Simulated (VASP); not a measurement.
# LiBe (Pm-3m) in VASP: relaxation of cell and atoms with PBE

Aim: the relaxation of cell and atoms of LiBe with PBE.

Everything below comes from runs of VASP 6.6.1. Logs are shortened: lines on timing, memory, paths and dates and some standing lists are left out, and cuts for length are marked.

**1. The cell of the first run**

Symmetry: Pm-3m, No. 221, cubic system. The conventional cell has a = 2.852 Å, b = 2.852 Å, c = 2.852 Å, α = 90.00°, β = 90.00°, γ = 90.00°. Within 3.3 Å of Li (site symmetry m-3m) lie 8 Be at 2.47 Å and 6 Li at 2.85 Å. Within 3.3 Å of Be (site symmetry m-3m) lie 8 Li at 2.47 Å and 6 Be at 2.85 Å.

**2. Relaxation of cell and atoms, PBE**

File INCAR:

```
PREC = Accurate
ENCUT = 600
EDIFF = 1E-6
ISMEAR = 0
SIGMA = 0.1
LREAL = F
LASPH = T
NELM = 60
ALGO = Normal
ISIF = 3
LWAVE = F
LCHARG = F
GGA = PE
IBRION = 2
NSW = 100
EDIFFG = -0.01
```

File KPOINTS:

```
regular mesh
0
Gamma
  20 20 20
```

File POSCAR:

```
LiBe
1.0
    2.8518907393      0.0000000000      0.0000000000
    0.0000000000      2.8518907393      0.0000000000
    0.0000000000      0.0000000000      2.8518907393
Li Be
1 1
Direct
    0.0000000000      0.0000000000      0.0000000000
    0.5000000000      0.5000000000      0.5000000000
```

Potentials or basis: VASP PAW PBE potentials, release 64 (Li_sv, Be).

Launch:

```console
cat potpaw_PBE.64/Li_sv/POTCAR potpaw_PBE.64/Be/POTCAR > POTCAR
mpirun -np 1 vasp_std > vasp.out
```

OUTCAR:

```text
PREC = Accurate
   ENCUT = 600
   EDIFF = 1E-6
   ISMEAR = 0
   LREAL = F
   LASPH = T
   NELM = 60
   ISIF = 3
   GGA = PE
   IBRION = 2
   NSW = 100
   EDIFFG = -0.01

 ion  position               nearest neighbor table
   1  0.000  0.000  0.000-   2 2.47   2 2.47   2 2.47   2 2.47   2 2.47   2 2.47   2 2.47   2 2.47

   2  0.500  0.500  0.500-   1 2.47   1 2.47   1 2.47   1 2.47   1 2.47   1 2.47   1 2.47   1 2.47

  LATTYP: Found a simple cubic cell.
 ALAT       =     2.8518907393

  Lattice vectors:

 A1 = (   2.8518907393,   0.0000000000,   0.0000000000)
 A2 = (   0.0000000000,   2.8518907393,   0.0000000000)
 A3 = (   0.0000000000,   0.0000000000,   2.8518907393)

Analysis of symmetry for initial positions (statically):
=====================================================================
 Subroutine PRICEL returns:
 Original cell was already a primitive cell.

 Routine SETGRP: Setting up the symmetry group for a
 simple cubic supercell.

 Subroutine GETGRP returns: Found 48 space group operations
 (whereof 48 operations were pure point group operations)
 out of a pool of 48 trial point group operations.

The static configuration has the point symmetry O_h .

Analysis of symmetry for dynamics (positions and initial velocities):
=====================================================================
 Subroutine PRICEL returns:
 Original cell was already a primitive cell.

 Routine SETGRP: Setting up the symmetry group for a
 simple cubic supercell.

 Subroutine GETGRP returns: Found 48 space group operations
 (whereof 48 operations were pure point group operations)
 out of a pool of 48 trial point group operations.

The dynamic configuration has the point symmetry O_h .

 Subroutine INISYM returns: Found 48 space group operations
 (whereof 48 operations are pure point group operations),
 and found     1 'primitive' translations

----------------------------------------------------------------------------------------

                                     Primitive cell

  volume of cell :      23.1952

  direct lattice vectors                    reciprocal lattice vectors
     2.851890739  0.000000000  0.000000000     0.350644569  0.000000000  0.000000000
     0.000000000  2.851890739  0.000000000     0.000000000  0.350644569  0.000000000
     0.000000000  0.000000000  2.851890739     0.000000000  0.000000000  0.350644569

  length of vectors
     2.851890739  2.851890739  2.851890739     0.350644569  0.350644569  0.350644569

  position of ions in fractional coordinates (direct lattice)
     0.000000000  0.000000000  0.000000000
     0.500000000  0.500000000  0.500000000

  ion indices of the primitive-cell ions
   primitive index   ion index
                 1           1
                 2           2

----------------------------------------------------------------------------------------

 KPOINTS: regular mesh

Automatic generation of k-mesh.
 Grid dimensions read from file:
 generate k-points for:   20   20   20

 Generating k-lattice:

  Cartesian coordinates                     Fractional coordinates (reciprocal lattice)
     0.017532228  0.000000000  0.000000000     0.050000000  0.000000000  0.000000000
     0.000000000  0.017532228  0.000000000     0.000000000  0.050000000  0.000000000
     0.000000000  0.000000000  0.017532228     0.000000000  0.000000000  0.050000000

  Length of vectors
     0.017532228  0.017532228  0.017532228

  Shift w.r.t. Gamma in fractional coordinates (k-lattice)
     0.000000000  0.000000000  0.000000000

 Subroutine IBZKPT returns following result:
 ===========================================

 Found    286 irreducible k-points:

 Following reciprocal coordinates:
            Coordinates               Weight
  0.000000  0.000000  0.000000      1.000000
  0.050000  0.000000  0.000000      6.000000
  0.100000  0.000000  0.000000      6.000000
  0.150000  0.000000  0.000000      6.000000
  0.200000  0.000000  0.000000      6.000000
  0.250000  0.000000  0.000000      6.000000
[... 16 lines left out ...]
  0.150000  0.100000  0.000000     24.000000
  0.200000  0.100000  0.000000     24.000000
 [... further k-points ...]
   k-points           NKPTS =    286   k-points in BZ     NKDIM =    286   number of bands    NBANDS=      6
   number of dos      NEDOS =    301   number of ions     NIONS =      2
   total plane-waves  NPLWV =  13824
   dimension x,y,z NGX =    24 NGY =   24 NGZ =   24
   dimension x,y,z NGXF=    48 NGYF=   48 NGZF=   48
   ions per type =               1   1
   NGX,Y,Z   is equivalent  to a cutoff of  13.99, 13.99, 13.99 a.u.
   NGXF,Y,Z  is equivalent  to a cutoff of  27.98, 27.98, 27.98 a.u.
 SYSTEM =  unknown system
   PREC   = accura    normal or accurate (medium, high low for compatibility)
   ISTART =      0    job   : 0-new  1-cont  2-samecut
   ICHARG =      2    charge: 1-file 2-atom 10-const
   ISPIN  =      1    spin polarized calculation?
   LNONCOLLINEAR =      F non collinear calculations
   LSORBIT =      F    spin-orbit coupling
   LASPH  =      T    aspherical Exc in radial PAW
   ENCUT  =  600.0 eV  44.10 Ry    6.64 a.u.   5.70  5.70  5.70*2*pi/ulx,y,z
   NELM   =     60;   NELMIN=  2; NELMDL= -5     # of ELM steps
   EDIFF  = 0.1E-05   stopping-criterion for ELM
   LREAL  =      F    real-space projection
   EDIFFG = -.1E-01   stopping-criterion for IOM
   NSW    =    100    number of steps for IOM
   IBRION =      2    ionic relax: 0-MD 1-quasi-New 2-CG
   NFREE  =      1    steps in history (QN), initial steepest desc. (CG)
   ISIF   =      3    stress and relaxation
   ISYM   =      2    0-nonsym 1-usesym 2-fastsym
   POTIM  = 0.5000    time-step for ionic-motion
   TEBEG  =    0.0;   TEEND  =   0.0 temperature during run
   PSTRESS=    0.0 pullay stress
   NELECT =       5.0000    total number of electrons
   NUPDOWN=      -1.0000    fix difference up-down
   EMIN   =  10.00;   EMAX   =-10.00  energy-range for DOS
   EFERMI =   0.00;   METHOD = LEGACY
   ISMEAR =     0;   SIGMA  =   0.10  broadening in eV -4-tet -1-fermi 0-gaus
   EFERMI_NEDOS =   21; number of points for ismear=-14 and -15
   IALGO  =     38    algorithm
   IMIX   =      4    mixing-type and parameters
     AMIX     =   0.40;   BMIX     =  1.00
     AMIX_MAG =   1.60;   BMIX_MAG =  1.00
  volume/ion in A,a.u.               =      11.60        78.26
  Fermi-wavevector in a.u.,A,eV,Ry     =   0.981594  1.854944 13.109581  0.963527
  Thomas-Fermi vector in A             =   2.112613
   LORBIT       =      0    0 simple, 1 ext, 2 COOP (PROOUT), +10 PAW based schemes
   GGA     = PE    functional components
   LHFCALC =     F    Hartree Fock is set to
   AEXX    =    0.0000 exact exchange contribution
   IVDW    =     0    specifies the selected vdW correction
   LEPSILON=     F    determine dielectric tensor
   LRPA    =     F    only Hartree local field effects (RPA)
 conjugate gradient relaxation of ions
 non-spin polarized calculation
 Gauss-broadening in eV      SIGMA  =   0.10
  energy-cutoff  :      600.00
  volume of cell :       23.20
 maximum number of plane-waves:       804
 NGX is ok and might be reduce to    24

--------------------------------------- Ionic step        1  -------------------------------------------

 number of electron       4.9999992 magnetization

 Free energy of the ion-electron system (eV)
  ---------------------------------------------------
  ext. energy  EPLUGINS =         0.00000000
  ---------------------------------------------------
  free energy    TOTEN  =        -4.94004044 eV

  energy without entropy =       -4.93632312  energy(sigma->0) =       -4.93818178

------------------------ aborting loop because EDIFF is reached ----------------------------------------

  FORCE on cell =-STRESS in cart. coord.  units (eV):
  Direction    XX          YY          ZZ          XY          YZ          ZX
  --------------------------------------------------------------------------------------
  -------------------------------------------------------------------------------------
  Total       -0.2578458     -0.2578458     -0.2578458      0.0000000     -0.0000000      0.0000000
  in kB      -17.8103287    -17.8103287    -17.8103287      0.0000000     -0.0000000      0.0000000
  external PRESSURE =     -17.8103287 kB  Pullay stress =       0.0000000 kB
[... 57 lines left out ...]
  energy  without entropy=       -4.9399968806  energy(sigma->0) =       -4.94186634

--------------------------------------- Ionic step        3  -------------------------------------------

 number of electron       5.0000005 magnetization

 Free energy of the ion-electron system (eV)
  ---------------------------------------------------
  ext. energy  EPLUGINS =         0.00000000
  ---------------------------------------------------
  free energy    TOTEN  =        -4.94515892 eV

  energy without entropy =       -4.94139641  energy(sigma->0) =       -4.94327767

 E-fermi :   2.8451     XC(G=0):  -9.1404

 val. band max:        2.8403786663   @ k =   0.5000   0.4500   0.2500
 cond. band min:       2.8709922507   @ k =   0.4000   0.2500   0.2500
 fundamental gap:      0.0306135843
 Fermi energy:         2.8450835806

 k-point     1 :       0.0000    0.0000    0.0000
  band No.  band energies     occupation
      1     -41.7796      2.00000
      2      -3.6144      2.00000
      3       9.0413      0.00000
      4       9.0413      0.00000
      5       9.0413      0.00000
      6      13.5716      0.00000

 k-point     2 :       0.0500    0.0000    0.0000
  band No.  band energies     occupation
      1     -41.7792      2.00000
      2      -3.5824      2.00000
      3       8.6121      0.00000
      4       9.0820      0.00000
      5       9.0820      0.00000
      6      13.6185      0.00000
[... 190 lines left out ...]
 k-point    24 :       0.2000    0.1000    0.0000
  band No.  band energies     occupation
      1     -41.7714      2.00000
      2      -2.9725      2.00000
      3       5.4404      0.00000
      4       8.5931      0.00000
      5       9.8391      0.00000
      6      15.4561      0.00000

 [... further k-points ...]
[... 5 lines left out ...]
  --------------------------------------------------------------------------------------
  -------------------------------------------------------------------------------------
  Total       -0.0047735     -0.0047735     -0.0047735     -0.0000000     -0.0000000      0.0000000
  in kB       -0.3427116     -0.3427116     -0.3427116     -0.0000000     -0.0000000      0.0000000
  external PRESSURE =      -0.3427116 kB  Pullay stress =       0.0000000 kB
[... 17 lines left out ...]
  FREE ENERGIE OF THE ION-ELECTRON SYSTEM (eV)
  ---------------------------------------------------
  free  energy   TOTEN  =        -4.9451589170 eV

  energy  without entropy=       -4.9413964148  energy(sigma->0) =       -4.94327767

 reached required accuracy - stopping structural energy minimisation
```

It took 46 s on 1 thread of Intel Xeon 8481C, shared host; peak memory 0.18 GiB.

Results:

```
Free energy                           : -4.9452 eV
Relaxed volume                        : 11.16 Å³/atom
Relaxed cell                          : a = 2.815 Å, b = 2.815 Å, c = 2.815 Å, α = 90.00°, β = 90.00°, γ = 90.00°
Space group after relaxing (to 0.1 Å) : Pm-3m (No. 221)
Energy gained by relaxing             : 2.6 meV/atom
Ionic steps                           : 3
Pressure after relaxing               : 0.0 GPa
Band gap on the k mesh                : zero (an odd number of electrons rules out a gap without spin polarisation)
```

Step by step:
```
step  energy change (eV)  largest force (eV/Å)  pressure (GPa)  volume (Å³)
   1              0.0000                0.0000           -1.78        23.20
   2             -0.0037                0.0000           -0.96        22.77
   3             -0.0051                0.0000           -0.03        22.32
```

Final structure:
```yaml
crystal:
  lattice:
    - [2.81539, 0.00000, 0.00000]
    - [0.00000, 2.81539, 0.00000]
    - [0.00000, 0.00000, 2.81539]
  atoms:
    - { symbol: Li, position: [0.00000, 0.00000, 0.00000] }
    - { symbol: Be, position: [0.50000, 0.50000, 0.50000] }
```

Caveat: the cutoff is under 1.25 times the usual one of these potentials, so pressure, stress and relaxed cells hold a basis-set (Pulay) error.

The gap in the log of VASP goes by the Fermi energy; the results here count the filled bands.